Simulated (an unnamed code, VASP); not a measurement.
Be7Te: VASP beside the unnamed code

INCAR

```
PREC     = Accurate       # precision mode
ENCUT    = 600            # plane-wave cutoff, eV
EDIFF    = 1E-7           # SCF threshold, eV
ISMEAR   = 0              # smearing method
SIGMA    = 0.2            # smearing width, eV
LREAL    = F              # projectors in reciprocal space
LASPH    = T              # aspherical terms in the spheres
NELM     = 120            # most SCF steps
ALGO     = Normal         # electronic algorithm
ISIF     = 3              # what is computed and relaxed
LWAVE    = F              # write WAVECAR
LCHARG   = F              # write CHGCAR
GGA      = PE             # functional
IBRION   = 2              # ionic algorithm
NSW      = 36             # ionic steps
EDIFFG   = -0.08          # ionic threshold
GGA_COMPAT= F            
NELMIN   = 4
```

Contents of KPOINTS:

```
regular mesh
0
Gamma
  4 4 4
```

POSCAR

```
Be7Te
1.0
    4.9000000000      0.0000000000      0.0000000000
   -2.4500000000      4.2435244800      0.0000000000
    0.0000000000      0.0000000000      3.9300000000
Be Te
7 1
Direct
    0.5000000000      0.0000000000      0.0000000000
    0.6666000000      0.8333000000      0.5000000000
    0.0000000000      0.5000000000      0.0000000000
    0.1667000000      0.3334000000      0.5000000000
    0.1667000000      0.8333000000      0.5000000000
    0.5000000000      0.5000000000      0.0000000000
    0.6666666700      0.3333333300      0.5000000000
    0.0000000000      0.0000000000      0.0000000000
```

Input for the unnamed code:

```yaml
crystal:
  lattice:
    - [4.9, 0.0, 0.0]
    - [-2.45, 4.24352448, 0.0]
    - [0.0, 0.0, 3.93]
  atoms:
    - { symbol: Be, position: [0.5, 0.0, 0.0] }
    - { symbol: Be, position: [0.6666, 0.8333, 0.5] }
    - { symbol: Be, position: [0.0, 0.5, 0.0] }
    - { symbol: Be, position: [0.1667, 0.3334, 0.5] }
    - { symbol: Be, position: [0.1667, 0.8333, 0.5] }
    - { symbol: Be, position: [0.5, 0.5, 0.0] }
    - { symbol: Be, position: [0.66666667, 0.33333333, 0.5] }
    - { symbol: Te, position: [0.0, 0.0, 0.0] }
basis:
  ecutwfc: 420
kpoints:
  mp_grid: { grid: [4, 4, 4] }
hamiltonian:
  xc: pbe
scf:
  occupations: { method: gaussian, width: 0.2 }
  lower_state_search: "off"
output:
  forces: true
  stress: true
  eigenvalues: true
relax:
  adjacent_minimum: "off"
  f_tol: 0.08
  max_steps: 16
  cell: { stress_tol: 0.8 }
```

Alike in both runs: task relaxation of cell and atoms; functional PBE; k mesh 4 × 4 × 4; occupations gaussian, width 0.2 eV; no spin polarisation.

|  | VASP | unnamed code |
| --- | --- | --- |
| version | VASP 6.6.1 | unnamed code |
| potentials or method | VASP PAW PBE potentials, release 64 (Be, Te) | scalar-relativistic, plane waves, PAW |
| plane-wave cutoff (eV) | 600 | 420 |
| valence electrons in the cell | 20 | 30 |

```tsv
	VASP	unnamed code	unnamed code less VASP
gap on the k mesh at the Fermi level, each at its own relaxed structure (eV)	none	none	-
relaxed volume (Å³/atom)	11.44	11.48	+0.037
relaxed length of the cell vector where the two differ most in proportion (Å)	3.605	3.575	-0.0294
```

A gap of «none» marks a metal or a gap that the smearing closes. VASP's potentials hold 20 valence electrons a cell and the unnamed code's 30, so a difference there can come from the potentials and not from the codes.

The k mesh is coarse, so the values compare programs but aren't converged. Spin-orbit coupling is off throughout.

Cost of the runs:

- unnamed code: 20 s of wall time on 1 thread of an Intel Xeon at 2.7 GHz, started by `dft run input.yaml --threads 1 --pin off --max-ram 2560MiB --backend cpu --events-out ev --progress --plain --runs-dir out`.

Each time is that of a single run on a host shared with other jobs, which can slow it. The unnamed code's time covers its whole relaxation, of 9 steps. The unnamed code was a development build. These times show the scale of the cost.
